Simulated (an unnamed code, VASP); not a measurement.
# One calculation of BAs, two programs

File INCAR:

```
SYSTEM = BAs
ALGO = Normal ; EDIFF = 1E-6
ENCUT = 500 ; GGA = PE
GGA_COMPAT = .FALSE. ; ISIF = 2
ISMEAR = 0 ; LASPH = .TRUE.
LCHARG = .TRUE. ; LELF = .TRUE.
LREAL = .FALSE. ; LVHAR = .TRUE.
LWAVE = .FALSE. ; NBANDS = 11
NELM = 120 ; PREC = Accurate
SIGMA = 0.01
```

The input KPOINTS:

```
k-points
0
G
  5 5 5
  0 0 0
```

File POSCAR:

```
BAs
1.0
    0.0000000000      2.3885000000      2.3885000000
    2.3885000000      0.0000000000      2.3885000000
    2.3885000000      2.3885000000      0.0000000000
B As
1 1
Direct
   -0.0369365408     -0.0085315122     -0.0146788567
    0.2406565121      0.2512070588      0.2347726440
```

Input for the unnamed code:

```yaml
crystal:
  lattice:
    - [0.0, 2.3885, 2.3885]
    - [2.3885, 0.0, 2.3885]
    - [2.3885, 2.3885, 0.0]
  atoms:
    - { symbol: B, position: [-0.0369365407716995, -0.008531512218448152, -0.014678856747748525] }
    - { symbol: As, position: [0.24065651209816744, 0.25120705878087246, 0.23477264395881114] }
basis:
  ecutwfc: 557.833418042754
kpoints:
  mp_grid:
    grid: [5, 5, 5]
hamiltonian:
  xc: pbe
scf:
  occupations:
    method: fixed
output:
  forces: true
```

Alike in both runs: task single point; functional PBE; k mesh 5 × 5 × 5; no spin polarisation.

|  | VASP | unnamed code |
| --- | --- | --- |
| version | VASP 6.6.1 | unnamed code |
| potentials or method | VASP PAW PBE potentials, release 64 (B, As), cutoff 500 eV | plane waves, PAW |
| occupations | gaussian, width 0.01 eV | fixed |
| valence electrons in the cell | 8 | 18 |

|  | VASP | unnamed code | unnamed code less VASP |
| --- | --- | --- | --- |
| rms of the force components (eV/Å) | 1.024 | 1.011 | -0.0132 |

Atom by atom the forces differ by 0.013 eV/Å (rms over components). VASP's potentials hold 8 valence electrons a cell and the unnamed code's 18, so a difference there can come from the potentials and not from the codes.

The k mesh is coarse, so the values compare programs but aren't converged.
